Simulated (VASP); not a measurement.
# H2CSO in VASP: further runs

H2CSO is run at these levels: r2SCAN+D3(BJ); tasks: single point.

Program: VASP 6.6.1. These are calculated values, not measurements. Logs are shortened: lines on timing, memory, paths and dates and some standing lists are left out, and cuts for length are marked.

### 1 The cell of the first run

The cell holds an amorphous packing of atoms, 25 atoms: a = 7.982 Å, b = 7.982 Å, c = 7.982 Å, α = 90.00°, β = 90.00°, γ = 90.00°.

### 2 Single point, r2SCAN+D3(BJ)

POSCAR

```
H2CSO
1.0
    7.9817290000      0.0000000000      0.0000000000
    0.0000000000      7.9817290000      0.0000000000
    0.0000000000      0.0000000000      7.9817290000
H O C S
10 5 5 5
Direct
    0.0124910279      0.5262644222      0.4317861456
    0.0396530626      0.5953847844      0.3704460525
    0.5802126331      0.9048916594      0.7344523975
    0.5019087970      0.8865247116      0.6789255812
    0.1742103747      0.7354546866      1.0580790202
    0.1672569941      0.6518387182      1.0959530197
    0.1407840331      0.8867251694      0.5661680571
    0.2108816273      0.8858481665      0.5001923769
    0.8175922786      0.6992845786      0.7350036565
    0.8364478423      0.6126617428      0.7261208693
    0.2141140096      0.0688071469     -0.1407589759
    0.5482646680      0.7567909159      0.0458421978
    0.9013585904      0.9544297984      0.0755851270
    0.7231766451      0.2432806225      0.7964063927
    0.4162381359      0.2306016654      0.5536018574
    0.2623742299      0.0992767357     -0.0044351293
    0.5073462153      0.6963654116      0.1703766189
    0.8536245718      0.9829950378      0.2126105760
    0.7645210706      0.3105968644      0.9189612927
    0.3706465103      0.3343135303      0.6460755558
    0.3412543824      0.1476872993      0.1700132891
    0.4726670124      0.6345116453      0.3528558787
    0.7909564457      0.9989063773      0.3984725615
    0.8084839763      0.4010033415      1.0876089629
    0.3239523667      0.4845817241      0.7576428616
```

INCAR.step1

```
SYSTEM = H2CSO
PREC = Accurate ; ENCUT = 520
ISMEAR = -1 ; SIGMA = 0.05
LREAL = Auto ; LASPH = .True.
NELM = 100 ; NBANDS = 63
GGA = PE ; ALGO = Normal
EDIFF = 1E-4 ; LWAVE = .True.
LCHARG = .False.
```

INCAR.step2

```
SYSTEM = H2CSO
PREC = Accurate ; ENCUT = 520
EDIFF = 1E-7 ; ISMEAR = -1
SIGMA = 0.05 ; LREAL = Auto
LASPH = .True. ; NELM = 100
ALGO = Normal ; ISIF = 2
LWAVE = .False. ; LCHARG = .True.
METAGGA = R2SCAN ; LMIXTAU = .True.
IVDW = 12 ; VDW_S6 = 1.0
VDW_S8 = 0.78981345 ; VDW_A1 = 0.49484001
VDW_A2 = 5.73083694 ; LELF = .True.
LVHAR = .True. ; NBANDS = 63
ISTART = 1
```

KPOINTS

```
regular mesh
0
Gamma
  1 1 1
  0 0 0
```

Potentials or basis: VASP PAW PBE potentials, release 64 (H, O, C, S).

Command:

```console
$ cat potpaw_PBE.64/H/POTCAR potpaw_PBE.64/O/POTCAR potpaw_PBE.64/C/POTCAR potpaw_PBE.64/S/POTCAR > POTCAR
$ cp INCAR.step1 INCAR
$ mpirun -np 1 vasp_gam > vasp.out
$ cp INCAR.step2 INCAR
$ mpirun -np 1 vasp_gam > vasp.out
```

OUTCAR:

```text
SYSTEM = H2CSO
   PREC = Accurate
   ENCUT = 520
   EDIFF = 1E-7
   ISMEAR = -1
   LREAL = Auto
   LASPH = .True.
   NELM = 100
   ISIF = 2
   METAGGA = R2SCAN
   IVDW = 12
   ISTART = 1
 IVDW          = 12

 ion  position               nearest neighbor table
   1  0.012  0.526  0.432-   2 0.77
   2  0.040  0.595  0.370-   1 0.77
   3  0.580  0.905  0.734-   4 0.78
   4  0.502  0.887  0.679-   3 0.78
   5  0.174  0.735  0.058-   6 0.73
   6  0.167  0.652  0.096-   5 0.73
   7  0.141  0.887  0.566-   8 0.77
   8  0.211  0.886  0.500-   7 0.77
   9  0.818  0.699  0.735-  10 0.71
  10  0.836  0.613  0.726-   9 0.71
  11  0.214  0.069  0.859-  16 1.18
  12  0.548  0.757  0.046-  17 1.15
  13  0.901  0.954  0.076-  18 1.18
  14  0.723  0.243  0.796-  19 1.16
  15  0.416  0.231  0.554-  20 1.17
  16  0.262  0.099  0.996-  11 1.18  21 1.58
  17  0.507  0.696  0.170-  12 1.15  22 1.56
  18  0.854  0.983  0.213-  13 1.18  23 1.57
  19  0.765  0.311  0.919-  14 1.16  24 1.57
  20  0.371  0.334  0.646-  15 1.17  25 1.54
  21  0.341  0.148  0.170-  16 1.58
  22  0.473  0.635  0.353-  17 1.56
  23  0.791  0.999  0.398-  18 1.57
  24  0.808  0.401  0.088-  19 1.57
  25  0.324  0.485  0.758-  20 1.54

  LATTYP: Found a simple cubic cell.
 ALAT       =     7.9817290000

  Lattice vectors:

 A1 = (   7.9817290000,   0.0000000000,   0.0000000000)
 A2 = (   0.0000000000,   7.9817290000,   0.0000000000)
 A3 = (   0.0000000000,   0.0000000000,   7.9817290000)

Analysis of symmetry for initial positions (statically):
=====================================================================
 Subroutine PRICEL returns:
 Original cell was already a primitive cell.

 Routine SETGRP: Setting up the symmetry group for a
 simple cubic supercell.

 Subroutine GETGRP returns: Found  1 space group operations
 (whereof  1 operations were pure point group operations)
 out of a pool of 48 trial point group operations.

The static configuration has the point symmetry C_1 .

Analysis of symmetry for dynamics (positions and initial velocities):
=====================================================================
 Subroutine PRICEL returns:
 Original cell was already a primitive cell.

 Routine SETGRP: Setting up the symmetry group for a
 simple cubic supercell.

 Subroutine GETGRP returns: Found  1 space group operations
 (whereof  1 operations were pure point group operations)
 out of a pool of 48 trial point group operations.

The dynamic configuration has the point symmetry C_1 .

 Subroutine INISYM returns: Found  1 space group operations
 (whereof  1 operations are pure point group operations),
 and found     1 'primitive' translations

----------------------------------------------------------------------------------------

                                     Primitive cell

  volume of cell :     508.5000

  direct lattice vectors                    reciprocal lattice vectors
     7.981729000  0.000000000  0.000000000     0.125286138  0.000000000  0.000000000
     0.000000000  7.981729000  0.000000000     0.000000000  0.125286138  0.000000000
     0.000000000  0.000000000  7.981729000     0.000000000  0.000000000  0.125286138

  length of vectors
     7.981729000  7.981729000  7.981729000     0.125286138  0.125286138  0.125286138

  position of ions in fractional coordinates (direct lattice)
     0.012491028  0.526264422  0.431786146
     0.039653063  0.595384784  0.370446053
     0.580212633  0.904891659  0.734452398
     0.501908797  0.886524712  0.678925581
     0.174210375  0.735454687  0.058079020
     0.167256994  0.651838718  0.095953020
[... 17 lines left out ...]
     0.808483976  0.401003342  0.087608963
     0.323952367  0.484581724  0.757642862

  ion indices of the primitive-cell ions
   primitive index   ion index
                 1           1
                 2           2
                 3           3
                 4           4
                 5           5
                 6           6
[... 17 lines left out ...]
                24          24
                25          25

----------------------------------------------------------------------------------------

 KPOINTS: regular mesh

Automatic generation of k-mesh.
 Grid dimensions read from file:
 generate k-points for:    1    1    1

 Generating k-lattice:

  Cartesian coordinates                     Fractional coordinates (reciprocal lattice)
     0.125286138  0.000000000  0.000000000     1.000000000  0.000000000  0.000000000
     0.000000000  0.125286138  0.000000000     0.000000000  1.000000000  0.000000000
     0.000000000  0.000000000  0.125286138     0.000000000  0.000000000  1.000000000

  Length of vectors
     0.125286138  0.125286138  0.125286138

  Shift w.r.t. Gamma in fractional coordinates (k-lattice)
     0.000000000  0.000000000  0.000000000

 Subroutine IBZKPT returns following result:
 ===========================================

 Found      1 irreducible k-points:

 Following reciprocal coordinates:
            Coordinates               Weight
  0.000000  0.000000  0.000000      1.000000
   k-points           NKPTS =      1   k-points in BZ     NKDIM =      1   number of bands    NBANDS=     63
   number of dos      NEDOS =    301   number of ions     NIONS =     25
   total plane-waves  NPLWV = 216000
   dimension x,y,z NGX =    60 NGY =   60 NGZ =   60
   dimension x,y,z NGXF=   120 NGYF=  120 NGZF=  120
   ions per type =              10   5   5   5
   NGX,Y,Z   is equivalent  to a cutoff of  12.50, 12.50, 12.50 a.u.
   NGXF,Y,Z  is equivalent  to a cutoff of  24.99, 24.99, 24.99 a.u.
 SYSTEM =  H2CSO
   PREC   = accura    normal or accurate (medium, high low for compatibility)
   ISTART =      1    job   : 0-new  1-cont  2-samecut
   ICHARG =      0    charge: 1-file 2-atom 10-const
   ISPIN  =      1    spin polarized calculation?
   LNONCOLLINEAR =      F non collinear calculations
   LSORBIT =      F    spin-orbit coupling
   LASPH  =      T    aspherical Exc in radial PAW
   ENCUT  =  520.0 eV  38.22 Ry    6.18 a.u.  14.84 14.84 14.84*2*pi/ulx,y,z
   NELM   =    100;   NELMIN=  2; NELMDL=  0     # of ELM steps
   EDIFF  = 0.1E-06   stopping-criterion for ELM
   LREAL  =      T    real-space projection
   EDIFFG = 0.1E-05   stopping-criterion for IOM
   NSW    =      0    number of steps for IOM
   IBRION =     -1    ionic relax: 0-MD 1-quasi-New 2-CG
   NFREE  =      0    steps in history (QN), initial steepest desc. (CG)
   ISIF   =      2    stress and relaxation
   ISYM   =      2    0-nonsym 1-usesym 2-fastsym
   POTIM  = 0.5000    time-step for ionic-motion
   TEBEG  =    0.0;   TEEND  =   0.0 temperature during run
   PSTRESS=    0.0 pullay stress
   NELECT =      90.0000    total number of electrons
   NUPDOWN=      -1.0000    fix difference up-down
   EMIN   =  10.00;   EMAX   =-10.00  energy-range for DOS
   EFERMI =   0.00;   METHOD = LEGACY
   ISMEAR =    -1;   SIGMA  =   0.05  broadening in eV -4-tet -1-fermi 0-gaus
   EFERMI_NEDOS =   21; number of points for ismear=-14 and -15
   IALGO  =     38    algorithm
   IMIX   =      4    mixing-type and parameters
     AMIX     =   0.40;   BMIX     =  1.00
     AMIX_MAG =   1.60;   BMIX_MAG =  1.00
  volume/ion in A,a.u.               =      20.34       137.26
  Fermi-wavevector in a.u.,A,eV,Ry     =   0.919162  1.736964 11.495000  0.844859
  Thomas-Fermi vector in A             =   2.044325
   LORBIT       =      0    0 simple, 1 ext, 2 COOP (PROOUT), +10 PAW based schemes
   METAGGA = R2SCAN    functional components
   LHFCALC =     F    Hartree Fock is set to
   AEXX    =    0.0000 exact exchange contribution
   IVDW    =    12    specifies the selected vdW correction
   LEPSILON=     F    determine dielectric tensor
   LRPA    =     F    only Hartree local field effects (RPA)
 non-spin polarized calculation
  energy-cutoff  :      520.00
  volume of cell :      508.50
 maximum number of plane-waves:      6807
 NGX is ok and might be reduce to    60
   NGX = 29   NGY = 29   NGZ = 29

 number of electron      90.0000002 magnetization

 Free energy of the ion-electron system (eV)
  ---------------------------------------------------
  ext. energy  EPLUGINS =         0.00000000
  ---------------------------------------------------
  free energy    TOTEN  =      -161.33564271 eV

  energy without entropy =     -161.33564271  energy(sigma->0) =     -161.33564271

 E-fermi :  -2.4761     XC(G=0):  -6.4854

 val. band max:       -3.7429363268   @ k =   0.0000   0.0000   0.0000
 cond. band min:       1.5230143834   @ k =   0.0000   0.0000   0.0000
 fundamental gap:      5.2659507103
 Fermi energy:        -2.4761492581

 k-point     1 :       0.0000    0.0000    0.0000
  band No.  band energies     occupation
      1     -26.7045      2.00000
      2     -26.5334      2.00000
      3     -26.3159      2.00000
      4     -26.1837      2.00000
      5     -26.1331      2.00000
      6     -18.0094      2.00000
[... 49 lines left out ...]
     56       3.0895      0.00000
     57       3.7376      0.00000
 [bands above 57 left out]

------------------------ aborting loop because EDIFF is reached ----------------------------------------

 Edisp (eV)   -0.74416

 E8    (eV) :    -0.1580

  FORCE on cell =-STRESS in cart. coord.  units (eV):
  Direction    XX          YY          ZZ          XY          YZ          ZX
  --------------------------------------------------------------------------------------
  -------------------------------------------------------------------------------------
  Total      -2.47705     0.61346    -5.66983    -0.77091    -1.46603    -0.85101
  in kB      -7.80467     1.93287   -17.86445    -2.42898    -4.61915    -2.68136
  external pressure =       -7.91 kB  Pullay stress =        0.00 kB

 VOLUME and BASIS-vectors are now :
 -----------------------------------------------------------------------------
  energy-cutoff  :      520.00
  volume of cell :      508.50
      direct lattice vectors                 reciprocal lattice vectors
     7.981729000  0.000000000  0.000000000     0.125286138  0.000000000  0.000000000
     0.000000000  7.981729000  0.000000000     0.000000000  0.125286138  0.000000000
     0.000000000  0.000000000  7.981729000     0.000000000  0.000000000  0.125286138

 POSITION                                       TOTAL-FORCE (eV/Angst)
 -----------------------------------------------------------------------------------
      0.09970      4.20050      3.44640         0.217688      0.584416     -0.542670
      0.31650      4.75220      2.95680        -0.235080     -0.604640      0.550380
      4.63110      7.22260      5.86220        -0.956288     -0.215638     -0.647556
      4.00610      7.07600      5.41900         0.948091      0.252322      0.650810
      1.39050      5.87020      0.46357        -0.038361      0.276460     -0.155194
      1.33500      5.20280      0.76587        -0.036965     -0.269761      0.099683
[... 17 lines left out ...]
      6.45310      3.20070      0.69927         0.029205     -0.365828     -0.672382
      2.58570      3.86780      6.04730        -0.330855      0.378144      0.544005
 -----------------------------------------------------------------------------------
    total drift:                               -0.012070     -0.009301      0.005170

  FREE ENERGIE OF THE ION-ELECTRON SYSTEM (eV)
  ---------------------------------------------------
  free  energy   TOTEN  =      -162.0798047323 eV

  energy  without entropy=     -162.0798047323  energy(sigma->0) =     -162.07980473
```

Run time: 6.4 min. Hardware: 1 thread of AMD EPYC 7R43 (Zen 3), shared host; peak memory 0.5 GiB.

Results:

| Item | Value |
| --- | --- |
| Free energy | -162.0798 eV |
| Pressure | -0.8 GPa |
| Largest force | 2.225 eV/Å |
| Band gap on the k mesh | 5.27 eV |
| Dispersion energy per atom | -0.030 eV |

Forces on the atoms (eV/Å):
```
H    0.218  0.584 -0.543
H   -0.235 -0.605  0.550
H   -0.956 -0.216 -0.648
H    0.948  0.252  0.651
H   -0.038  0.276 -0.155
H   -0.037 -0.270  0.100
H    0.620 -0.003 -0.561
H   -0.588  0.010  0.561
H   -0.267  1.210  0.138
H    0.285 -1.207 -0.150
O    0.161  0.140  1.302
O    0.045  0.342 -1.642
O   -0.373  0.611  0.995
O    0.127 -0.111 -0.304
O   -0.268 -0.199  0.172
C    0.439  0.191 -0.380
C    0.185 -0.194  2.209
C    0.111 -0.808  0.009
C   -0.106  0.432  0.980
C    0.602 -0.167 -0.748
S   -0.650 -0.358 -0.913
S   -0.165 -0.153 -0.490
S    0.245  0.229 -1.004
S    0.029 -0.366 -0.672
S   -0.331  0.378  0.544
```

Stress tensor (GPa, compression positive):
```
-0.78 -0.24 -0.27
-0.24  0.19 -0.46
-0.27 -0.46 -1.79
```

Caveat: the k points lie up to 0.79 Å⁻¹ apart; the PAW data sets were made with another functional, which shifts forces and pressure a little.

### 3 Single point, r2SCAN+D3(BJ)

POSCAR

```
H2CSO
1.0
    7.9817290000      0.0000000000      0.0000000000
    0.0000000000      7.9817290000      0.0000000000
    0.0000000000      0.0000000000      7.9817290000
H O C S
10 5 5 5
Direct
    0.0074419966      0.5234078982      0.4219010693
    0.0384127299      0.5923278027      0.3703959380
    0.5783959841      0.9115192961      0.7328612635
    0.5048780784      0.8827786561      0.6851397736
    0.1757513942      0.7361187031      1.0627897790
    0.1530495460      0.6525152633      1.0934222397
    0.1405710467      0.8949564687      0.5688742376
    0.2058576531      0.8869632131      0.5001673196
    0.8185068674      0.7082926519      0.7171253246
    0.8303464074      0.6136013889      0.7348157273
    0.2111447282      0.0705862101     -0.1381655529
    0.5501815459      0.7590335377      0.0463809282
    0.8994792983      0.9516609747      0.0744700804
    0.7207210368      0.2404616844      0.7974713248
    0.4149727459      0.2296620193      0.5526371542
    0.2602443656      0.0967835415     -0.0026059517
    0.5112050284      0.6953881797      0.1704016761
    0.8519081517      0.9810906885      0.2111823140
    0.7621656912      0.3146185494      0.9201013966
    0.3688549185      0.3316699928      0.6490323087
    0.3406655375      0.1478251141      0.1686601988
    0.4742456177      0.6360150789      0.3526428923
    0.7904803583      0.9995328080      0.4000511669
    0.8073188153      0.4013917285      1.0873082762
    0.3241904104      0.4852457406      0.7598103118
```

INCAR.step1

```
SYSTEM = H2CSO
ALGO = Normal ; EDIFF = 1E-4
ENCUT = 520 ; GGA = PE
ISMEAR = -1 ; LASPH = .True.
LCHARG = .False. ; LREAL = Auto
LWAVE = .True. ; NBANDS = 63
NELM = 60 ; PREC = Accurate
SIGMA = 0.05
```

INCAR.step2

```
SYSTEM = H2CSO
ALGO = Normal ; EDIFF = 1E-7
ENCUT = 520 ; ISIF = 2
ISMEAR = -1 ; ISTART = 1
IVDW = 12 ; LASPH = .True.
LCHARG = .False. ; LMIXTAU = .True.
LREAL = Auto ; LWAVE = .False.
METAGGA = R2SCAN ; NBANDS = 63
NELM = 60 ; PREC = Accurate
SIGMA = 0.05 ; VDW_A1 = 0.49484001
VDW_A2 = 5.73083694 ; VDW_S6 = 1.0
VDW_S8 = 0.78981345
```

KPOINTS

```
k-points
0
Gamma
  1 1 1
  0 0 0
```

Potentials or basis: VASP PAW PBE potentials, release 64 (H, O, C, S).

Command:

```console
$ cat potpaw_PBE.64/H/POTCAR potpaw_PBE.64/O/POTCAR potpaw_PBE.64/C/POTCAR potpaw_PBE.64/S/POTCAR > POTCAR
$ cp INCAR.step1 INCAR
$ mpirun -np 1 vasp_gam > vasp.out
$ cp INCAR.step2 INCAR
$ mpirun -np 1 vasp_gam > vasp.out
```

Wall time 7.1 min (1 thread of AMD EPYC 7R43 (Zen 3), shared host); peak memory 0.5 GiB.

It converged, with:

```
Free energy                : -162.0407 eV
Pressure                   : -1.1 GPa
Largest force              : 2.291 eV/Å
Band gap on the k mesh     : 5.16 eV
Dispersion energy per atom : -0.030 eV
```

Forces on the atoms (eV/Å):
```
H   -0.181 -0.381  0.279
H    0.170  0.368 -0.257
H    0.160  0.076  0.138
H   -0.176 -0.036 -0.137
H    0.034  0.318 -0.142
H   -0.076 -0.313  0.091
H    0.397 -0.050 -0.390
H   -0.355  0.045  0.389
H    0.126 -1.004  0.187
H   -0.104  1.005 -0.199
O   -0.190 -0.231  0.384
O    0.029  0.131 -1.420
O   -0.407  0.607  1.010
O    0.733  1.214  1.579
O   -0.676  0.540  1.044
C    0.583  0.540 -0.042
C    0.127  0.170  1.817
C   -0.082 -0.682  0.813
C   -0.867 -1.417 -1.578
C    0.874 -0.300 -1.291
S   -0.437 -0.338 -0.339
S   -0.145 -0.317 -0.319
S    0.468  0.131 -1.823
S    0.187  0.136 -0.010
S   -0.195 -0.212  0.214
```

Stress tensor (GPa, compression positive):
```
-0.57  0.11  0.17
 0.11 -0.66 -0.99
 0.17 -0.99 -1.98
```

Levels at points of the mesh, in eV from the valence-band top:
| k point | band 43 | band 44 | band 45 | band 46 | band 47 | band 48 |
| --- | --- | --- | --- | --- | --- | --- |
| (0.00, 0.00, 0.00) | -0.18 | -0.10 | 0.00 | 5.16 | 5.28 | 5.34 |

Caveat: the k points lie up to 0.79 Å⁻¹ apart; the PAW data sets were made with another functional, which shifts forces and pressure a little.
